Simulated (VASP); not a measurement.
# Pt (I4_1/amd) in VASP: further runs

The runs below take Pt through relaxation of shape and atoms at fixed volume, with PBE.

All numbers are computed with VASP 6.6.1; they aren't measurements. Logs are shortened: lines on timing, memory, paths and dates and some standing lists are left out, and cuts for length are marked.

## 1. The cell of the first run

Symmetry: I4_1/amd, No. 141, tetragonal system. Conventional cell: a = 4.244 Å, b = 4.244 Å, c = 2.287 Å, α = 90.00°, β = 90.00°, γ = 90.00°. Pt (site symmetry -4m2) has 10 Pt at 2.20 to 2.73 Å within 2.9 Å.

## 2. Relaxation of shape and atoms at fixed volume, PBE

INCAR

```
PREC = Accurate
ENCUT = 600
EDIFF = 1E-6
ISMEAR = -1
SIGMA = 0.05
LREAL = F
LASPH = T
NELM = 60
ALGO = Normal
ISIF = 4
LWAVE = F
LCHARG = F
GGA = PE
IBRION = 2
NSW = 50
EDIFFG = -0.005
```

KPOINTS

```
Automatic mesh
0
Gamma
  16 16 16
```

POSCAR

```
Pt
1.0
   -2.1219400324      2.1219400324      1.1433632108
    2.1219400324     -2.1219400324      1.1433632108
    2.1219400324      2.1219400324     -1.1433632108
Pt
2
Direct
   -0.3750000000     -0.1250000000     -0.2500000000
    0.3750000000      0.1250000000      0.2500000000
```

Potentials or basis: VASP PAW PBE potentials, release 64 (Pt).

Command:

```bash
$ cat potpaw_PBE.64/Pt/POTCAR > POTCAR
$ mpirun -np 1 vasp_std > vasp.out
```

OUTCAR:

```text
PREC = Accurate
   ENCUT = 600
   EDIFF = 1E-6
   ISMEAR = -1
   LREAL = F
   LASPH = T
   NELM = 60
   ISIF = 4
   GGA = PE
   IBRION = 2
   NSW = 50
   EDIFFG = -0.005

 ion  position               nearest neighbor table
   1  0.625  0.875  0.750-   2 2.20   2 2.20   2 2.20   2 2.20   2 2.73   2 2.73   2 2.73   2 2.73

   2  0.375  0.125  0.250-   1 2.20   1 2.20   1 2.20   1 2.20   1 2.73   1 2.73   1 2.73   1 2.73

  LATTYP: Found a body centered tetragonal cell.
 ALAT       =     4.2438800648
 C/A-ratio  =     0.5388291815

  Lattice vectors:

 A1 = (  -2.1219400324,   2.1219400324,   1.1433632108)
 A2 = (   2.1219400324,  -2.1219400324,   1.1433632108)
 A3 = (   2.1219400324,   2.1219400324,  -1.1433632108)

Analysis of symmetry for initial positions (statically):
=====================================================================
 Subroutine PRICEL returns:
 Original cell was already a primitive cell.

 Routine SETGRP: Setting up the symmetry group for a
 body centered tetragonal supercell.

 Subroutine GETGRP returns: Found 16 space group operations
 (whereof  4 operations were pure point group operations)
 out of a pool of 16 trial point group operations.

The static configuration has the point symmetry C_2h.
 The point group associated with its full space group is D_4h.

Analysis of symmetry for dynamics (positions and initial velocities):
=====================================================================
 Subroutine PRICEL returns:
 Original cell was already a primitive cell.

 Routine SETGRP: Setting up the symmetry group for a
 body centered tetragonal supercell.

 Subroutine GETGRP returns: Found 16 space group operations
 (whereof  4 operations were pure point group operations)
 out of a pool of 16 trial point group operations.

The dynamic configuration has the point symmetry C_2h.
 The point group associated with its full space group is D_4h.

 Subroutine INISYM returns: Found 16 space group operations
 (whereof  4 operations are pure point group operations),
 and found     1 'primitive' translations

----------------------------------------------------------------------------------------

                                     Primitive cell

  volume of cell :      20.5926

  direct lattice vectors                    reciprocal lattice vectors
    -2.121940032  2.121940032  1.143363211     0.000000000  0.235633426  0.437306357
     2.121940032 -2.121940032  1.143363211     0.235633426  0.000000000  0.437306357
     2.121940032  2.121940032 -1.143363211     0.235633426  0.235633426  0.000000000

  length of vectors
     3.211314129  3.211314129  3.211314129     0.496749395  0.496749395  0.333235987

  position of ions in fractional coordinates (direct lattice)
     0.625000000  0.875000000  0.750000000
     0.375000000  0.125000000  0.250000000

  ion indices of the primitive-cell ions
   primitive index   ion index
                 1           1
                 2           2

----------------------------------------------------------------------------------------

 KPOINTS: Automatic mesh

Automatic generation of k-mesh.
 Grid dimensions read from file:
 generate k-points for:   16   16   16

 Generating k-lattice:

  Cartesian coordinates                     Fractional coordinates (reciprocal lattice)
     0.000000000  0.014727089  0.027331647     0.062500000 -0.000000000  0.000000000
     0.014727089  0.000000000  0.027331647    -0.000000000  0.062500000  0.000000000
     0.014727089  0.014727089  0.000000000     0.000000000  0.000000000  0.062500000

  Length of vectors
     0.031046837  0.031046837  0.020827249

  Shift w.r.t. Gamma in fractional coordinates (k-lattice)
     0.000000000  0.000000000  0.000000000

 Subroutine IBZKPT returns following result:
 ===========================================

 Found    349 irreducible k-points:

 Following reciprocal coordinates:
            Coordinates               Weight
  0.000000  0.000000  0.000000      1.000000
  0.062500  0.000000 -0.000000      8.000000
  0.125000  0.000000 -0.000000      8.000000
  0.187500  0.000000 -0.000000      8.000000
  0.250000  0.000000 -0.000000      8.000000
  0.312500  0.000000 -0.000000      8.000000
[... 16 lines left out ...]
 -0.125000  0.062500  0.000000     16.000000
 -0.062500  0.062500  0.000000      4.000000
 [... further k-points ...]
   k-points           NKPTS =    349   k-points in BZ     NKDIM =    349   number of bands    NBANDS=     14
   number of dos      NEDOS =    301   number of ions     NIONS =      2
   total plane-waves  NPLWV =  21952
   dimension x,y,z NGX =    28 NGY =   28 NGZ =   28
   dimension x,y,z NGXF=    56 NGYF=   56 NGZF=   56
   ions per type =               2
   NGX,Y,Z   is equivalent  to a cutoff of  14.50, 14.50, 14.50 a.u.
   NGXF,Y,Z  is equivalent  to a cutoff of  28.99, 28.99, 28.99 a.u.
 SYSTEM =  unknown system
   PREC   = accura    normal or accurate (medium, high low for compatibility)
   ISTART =      0    job   : 0-new  1-cont  2-samecut
   ICHARG =      2    charge: 1-file 2-atom 10-const
   ISPIN  =      1    spin polarized calculation?
   LNONCOLLINEAR =      F non collinear calculations
   LSORBIT =      F    spin-orbit coupling
   LASPH  =      T    aspherical Exc in radial PAW
   ENCUT  =  600.0 eV  44.10 Ry    6.64 a.u.   6.41  6.41  6.41*2*pi/ulx,y,z
   NELM   =     60;   NELMIN=  2; NELMDL= -5     # of ELM steps
   EDIFF  = 0.1E-05   stopping-criterion for ELM
   LREAL  =      F    real-space projection
   EDIFFG = -.5E-02   stopping-criterion for IOM
   NSW    =     50    number of steps for IOM
   IBRION =      2    ionic relax: 0-MD 1-quasi-New 2-CG
   NFREE  =      1    steps in history (QN), initial steepest desc. (CG)
   ISIF   =      4    stress and relaxation
   ISYM   =      2    0-nonsym 1-usesym 2-fastsym
   POTIM  = 0.5000    time-step for ionic-motion
   TEBEG  =    0.0;   TEEND  =   0.0 temperature during run
   PSTRESS=    0.0 pullay stress
   NELECT =      20.0000    total number of electrons
   NUPDOWN=      -1.0000    fix difference up-down
   EMIN   =  10.00;   EMAX   =-10.00  energy-range for DOS
   EFERMI =   0.00;   METHOD = LEGACY
   ISMEAR =    -1;   SIGMA  =   0.05  broadening in eV -4-tet -1-fermi 0-gaus
   EFERMI_NEDOS =   21; number of points for ismear=-14 and -15
   IALGO  =     38    algorithm
   IMIX   =      4    mixing-type and parameters
     AMIX     =   0.40;   BMIX     =  1.00
     AMIX_MAG =   1.60;   BMIX_MAG =  1.00
  volume/ion in A,a.u.               =      10.30        69.48
  Fermi-wavevector in a.u.,A,eV,Ry     =   1.621243  3.063704 35.761931  2.628428
  Thomas-Fermi vector in A             =   2.715050
   LORBIT       =      0    0 simple, 1 ext, 2 COOP (PROOUT), +10 PAW based schemes
   GGA     = PE    functional components
   LHFCALC =     F    Hartree Fock is set to
   AEXX    =    0.0000 exact exchange contribution
   IVDW    =     0    specifies the selected vdW correction
   LEPSILON=     F    determine dielectric tensor
   LRPA    =     F    only Hartree local field effects (RPA)
 conjugate gradient relaxation of ions
 non-spin polarized calculation
  energy-cutoff  :      600.00
  volume of cell :       20.59
 maximum number of plane-waves:       705
 NGX is ok and might be reduce to    28

--------------------------------------- Ionic step        1  -------------------------------------------

 number of electron      20.0000000 magnetization

 Free energy of the ion-electron system (eV)
  ---------------------------------------------------
  ext. energy  EPLUGINS =         0.00000000
  ---------------------------------------------------
  free energy    TOTEN  =        -1.54975772 eV

  energy without entropy =       -1.54153271  energy(sigma->0) =       -1.54564521

------------------------ aborting loop because EDIFF is reached ----------------------------------------

  FORCE on cell =-STRESS in cart. coord.  units (eV):
  Direction    XX          YY          ZZ          XY          YZ          ZX
  --------------------------------------------------------------------------------------
  -------------------------------------------------------------------------------------
  Total       50.0179976     50.0179976     50.3770402     -0.0000000     -0.0000000      0.0000000
  in kB     3891.5845083   3891.5845083   3919.5193484     -0.0000000     -0.0000000      0.0000000
  external PRESSURE =    3900.8961217 kB  Pullay stress =       0.0000000 kB

 VOLUME and BASIS-vectors are now :
 -----------------------------------------------------------------------------
  energy-cutoff  :      600.00
  volume of cell :       20.59
      direct lattice vectors                 reciprocal lattice vectors
    -2.121940032  2.121940032  1.143363211     0.000000000  0.235633426  0.437306357
     2.121940032 -2.121940032  1.143363211     0.235633426  0.000000000  0.437306357
     2.121940032  2.121940032 -1.143363211     0.235633426  0.235633426  0.000000000
[... 37 lines left out ...]
 POSITION                                       TOTAL-FORCE (eV/Angst)
 -----------------------------------------------------------------------------------
      2.11583      1.05792      0.86248        -0.000000      0.000000     -0.000000
      0.00000      1.05792      0.28749         0.000000     -0.000000      0.000000
 -----------------------------------------------------------------------------------
    total drift:                                0.000000      0.000000     -0.000000

  FREE ENERGIE OF THE ION-ELECTRON SYSTEM (eV)
  ---------------------------------------------------
  free  energy   TOTEN  =        -1.5445352250 eV

  energy  without entropy=       -1.5366500990  energy(sigma->0) =       -1.54059266

--------------------------------------- Ionic step        3  -------------------------------------------

 number of electron      20.0000000 magnetization

 Free energy of the ion-electron system (eV)
  ---------------------------------------------------
  ext. energy  EPLUGINS =         0.00000000
  ---------------------------------------------------
  free energy    TOTEN  =        -1.54990407 eV

  energy without entropy =       -1.54174041  energy(sigma->0) =       -1.54582224

 E-fermi :  20.2878     XC(G=0): -15.7771

 val. band max:       20.2877856140   @ k =  -0.1875   0.2500   0.0625
 cond. band min:      20.2911033634   @ k =  -0.1875   0.1875   0.0000
 fundamental gap:      0.0033177494
 Fermi energy:        20.2878352961

 k-point     1 :       0.0000    0.0000    0.0000
  band No.  band energies     occupation
      1       5.3689      2.00000
      2       7.1710      2.00000
      3       9.0495      2.00000
      4      10.0527      2.00000
      5      10.9955      2.00000
      6      17.2486      2.00000
      7      17.2486      2.00000
      8      17.3303      2.00000
      9      17.3303      2.00000
     10      21.4212      0.00000
     11      23.7449      0.00000
     12      26.0023      0.00000
     13      26.0023      0.00000
     14      37.4220      0.00000

 k-point     2 :       0.0625    0.0000   -0.0000
  band No.  band energies     occupation
      1       5.6071      2.00000
      2       7.2947      2.00000
      3       9.1080      2.00000
      4      10.3530      2.00000
      5      11.1734      2.00000
      6      15.9916      2.00000
      7      16.0558      2.00000
      8      18.0273      2.00000
      9      18.0345      2.00000
     10      21.3320      0.00000
[... 362 lines left out ...]
 k-point    24 :      -0.0625    0.0625    0.0000
  band No.  band energies     occupation
      1       5.4740      2.00000
      2       7.2587      2.00000
      3       9.1151      2.00000
      4      10.0216      2.00000
      5      10.9604      2.00000
      6      17.2607      2.00000
      7      17.3068      2.00000
      8      17.3851      2.00000
      9      17.3936      2.00000
     10      21.2829      0.00000
     11      22.9300      0.00000
     12      25.6723      0.00000
     13      26.8801      0.00000
     14      37.2317      0.00000

 [... further k-points ...]

------------------------ aborting loop because EDIFF is reached ----------------------------------------

  FORCE on cell =-STRESS in cart. coord.  units (eV):
  Direction    XX          YY          ZZ          XY          YZ          ZX
  --------------------------------------------------------------------------------------
  -------------------------------------------------------------------------------------
  Total       50.1363998     50.1363998     50.1403216      0.0000000      0.0000000      0.0000000
  in kB     3900.7966356   3900.7966356   3901.1017679      0.0000000      0.0000000      0.0000000
  external PRESSURE =    3900.8983464 kB  Pullay stress =       0.0000000 kB

 VOLUME and BASIS-vectors are now :
 -----------------------------------------------------------------------------
  energy-cutoff  :      600.00
  volume of cell :       20.59
      direct lattice vectors                 reciprocal lattice vectors
    -2.121072363  2.121072363  1.144298836     0.000000000  0.235729817  0.436948797
     2.121072363 -2.121072363  1.144298836     0.235729817  0.000000000  0.436948797
     2.121072363  2.121072363 -1.144298836     0.235729817  0.235729817  0.000000000

 POSITION                                       TOTAL-FORCE (eV/Angst)
 -----------------------------------------------------------------------------------
      2.12107      1.06054      0.85822        -0.000000      0.000000     -0.000000
      0.00000      1.06054      0.28607         0.000000     -0.000000      0.000000
 -----------------------------------------------------------------------------------
    total drift:                                0.000000      0.000000     -0.000000

  FREE ENERGIE OF THE ION-ELECTRON SYSTEM (eV)
  ---------------------------------------------------
  free  energy   TOTEN  =        -1.5499040734 eV

  energy  without entropy=       -1.5417404148  energy(sigma->0) =       -1.54582224

 reached required accuracy - stopping structural energy minimisation
```

It took 10 min on 1 thread of Intel Xeon 8259CL, shared host; peak memory 0.22 GiB.

Results:

```
Free energy               : -1.5499 eV
Energy gained by relaxing : 0.1 meV/atom
Ionic steps               : 3
Pressure after relaxing   : 390.1 GPa
Band gap on the k mesh    : zero (bands 10 and 11 overlap by 4.07 eV)
```

Step by step:
```
step  energy change (eV)  largest force (eV/Å)  pressure (GPa)  volume (Å³)
   1              0.0000                0.0000          390.09        20.59
   2              0.0052                0.0000          390.05        20.59
   3             -0.0001                0.0000          390.09        20.59
```

Final structure:
```cif
data_structure
_symmetry_space_group_name_H-M 'P 1'
_symmetry_Int_Tables_number 1
_cell_length_a 3.2105
_cell_length_b 3.2105
_cell_length_c 3.2105
_cell_angle_alpha 97.298
_cell_angle_beta 97.298
_cell_angle_gamma 138.239
_cell_volume 20.59
loop_
_atom_site_label
_atom_site_type_symbol
_atom_site_fract_x
_atom_site_fract_y
_atom_site_fract_z
_atom_site_occupancy
Pt1 Pt 0.62500 0.87500 0.75000 1
Pt2 Pt 0.37500 0.12500 0.25000 1
```

Levels at points of the mesh, in eV from the Fermi level:
| k point | band 7 | band 8 | band 9 | band 10 | band 11 | band 12 | band 13 | band 14 |
| --- | --- | --- | --- | --- | --- | --- | --- | --- |
| (0.00, 0.00, 0.00) | -3.04 | -2.96 | -2.96 | 1.13 | 3.46 | 5.71 | 5.71 | 17.13 |
| (0.50, 0.00, 0.00) | -3.35 | -2.79 | -0.56 | -0.50 | 4.24 | 8.47 | 9.37 | 9.37 |
| (0.50, 0.50, 0.00) | -4.30 | -4.30 | -1.23 | -1.23 | -0.65 | -0.65 | 13.26 | 13.26 |
| (0.50, 0.50, 0.50) | -3.31 | -3.31 | -2.20 | -2.20 | -1.96 | -1.96 | 9.15 | 9.15 |

Caveat: spin-orbit coupling is left out, which moves the levels of the heavy elements.

## 3. Relaxation of shape and atoms at fixed volume, PBE

This run uses another cell than the first one, of 15.79 Å³/atom.

INCAR

```
SYSTEM = Pt
ALGO = Normal
EDIFF = 1E-7
EDIFFG = -0.005
ENCUT = 500
GGA = PE
GGA_COMPAT = .FALSE.
IBRION = 2
ISIF = 4
ISMEAR = -1
LASPH = .TRUE.
LCHARG = .FALSE.
LREAL = .FALSE.
LWAVE = .FALSE.
NELM = 120
NELMIN = 4
NSW = 50
PREC = Accurate
SIGMA = 0.05
```

KPOINTS

```
k-points
0
G
  16 16 16
  0 0 0
```

POSCAR

```
Pt
1.0
   -2.4468760226      2.4468760226      1.3184482044
    2.4468760226     -2.4468760226      1.3184482044
    2.4468760226      2.4468760226     -1.3184482044
Pt
2
Direct
   -0.3750000000     -0.1250000000     -0.2500000000
    0.3750000000      0.1250000000      0.2500000000
```

Potentials or basis: VASP PAW PBE potentials, release 64 (Pt).

Command:

```bash
$ cat potpaw_PBE.64/Pt/POTCAR > POTCAR
$ mpirun -np 1 vasp_std > vasp.out
```

Wall time 76 s (1 thread of Oxide Virtual Turin-like, shared host); peak memory 0.23 GiB.

It converged, with:

```
Free energy             : -11.4547 eV
Pressure after relaxing : 20.8 GPa
Band gap on the k mesh  : zero (bands 10 and 11 overlap by 1.99 eV)
```

Final structure:
```xyz
2
Lattice="-2.4469 2.4469 1.3184 2.4469 -2.4469 1.3184 2.4469 2.4469 -1.3184" Properties=species:S:1:pos:R:3 pbc="T T T"
Pt    2.4469    1.2234    0.9888
Pt    0.0000    1.2234    0.3296
```

Levels at points of the mesh, in eV from the Fermi level:
```csv
k point,band 7,band 8,band 9,band 10,band 11,band 12,band 13,band 14
"(0.00, 0.00, 0.00)",-1.50,-1.44,-1.44,0.39,1.61,5.06,5.06,11.81
"(0.50, 0.00, 0.00)",-1.79,-1.26,-0.41,-0.14,2.41,4.98,6.74,8.15
"(0.50, 0.50, 0.00)",-2.44,-2.44,-0.64,-0.64,-0.32,-0.32,12.25,12.25
"(0.50, 0.50, 0.50)",-1.24,-1.24,-1.15,-1.15,-0.91,-0.91,5.08,5.08
```

Caveat: spin-orbit coupling is left out, which moves the levels of the heavy elements.
